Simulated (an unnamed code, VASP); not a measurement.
## Ba in VASP and in the unnamed code

Contents of INCAR:

```
ALGO     = Normal         # electronic algorithm
EDIFF    = 1E-6           # SCF threshold, eV
ENCUT    = 520            # plane-wave cutoff, eV
GGA      = CA             # functional
ISIF     = 2              # what is computed and relaxed
ISMEAR   = -1             # smearing method
LASPH    = True           # aspherical terms in the spheres
LCHARG   = False          # write CHGCAR
LREAL    = False          # projectors in reciprocal space
LWAVE    = False          # write WAVECAR
NBANDS   = 11             # bands
NELM     = 100            # most SCF steps
PREC     = Accurate       # precision mode
SIGMA    = 0.1            # smearing width, eV
```

Contents of KPOINTS:

```
k-points
0
Gamma
  9 9 9
```

File POSCAR:

```
Ba
1.0
   -2.3789385306      2.3789385306      2.3789385306
    2.3789385306     -2.3789385306      2.3789385306
    2.3789385306      2.3789385306     -2.3789385306
Ba
1
Direct
    0.0000000000      0.0000000000      0.0000000000
```

Input for the unnamed code:

```yaml
crystal:
  lattice:
    - [-2.3789385306, 2.3789385306, 2.3789385306]
    - [2.3789385306, -2.3789385306, 2.3789385306]
    - [2.3789385306, 2.3789385306, -2.3789385306]
  atoms:
    - { symbol: Ba, position: [0.0, 0.0, 0.0] }
hamiltonian:
  xc: lda
  pseudopotentials:
    kind: paw
    paw:
      Ba: "pseudopotentials/Ba.paw"
basis:
  ecutwfc: 420
  fft_grid_basis: typed
kpoints:
  mp_grid: { grid: [9, 9, 9], shift: [0, 0, 0] }
magnetization:
  spin_polarized: false
scf:
  occupations: { method: fermi_dirac, width: 0.1 }
  lower_state_search: "off"
output:
  stress: true
```

Alike in both runs: task single point; functional LDA; k mesh 9 × 9 × 9; occupations fermi-dirac, width 0.1 eV; no spin polarisation.

|  | VASP | unnamed code |
| --- | --- | --- |
| version | VASP 6.6.1 | unnamed code |
| potentials or method | VASP PAW LDA potentials, release 64 (Ba_sv), cutoff 520 eV | plane waves (420 eV) with PAW, scalar-relativistic |
| valence electrons in the cell | 10 | 10 |

The unnamed code gave:

```
pressure (GPa) : 0.0
```

Problem. Estimate VASP's values.

Solution. Pressure (GPa): 0.1.

LDA's correlation is that of Perdew and Zunger in VASP and of Perdew and Wang (1992) in the unnamed code.

Neither program's run includes spin-orbit coupling.

Cost of the runs:

- unnamed code: 0.74 s of wall time on 2 threads of an Arm Neoverse V1, started by `dft run input.yaml --threads 2 --pin off --max-ram 5120MiB --backend cpu --events-out ev --progress --plain --runs-dir out`.

Each time is that of a single run on a shared host, so it is rough. A run may also have computed things that aren't shown. The unnamed code was a development build.
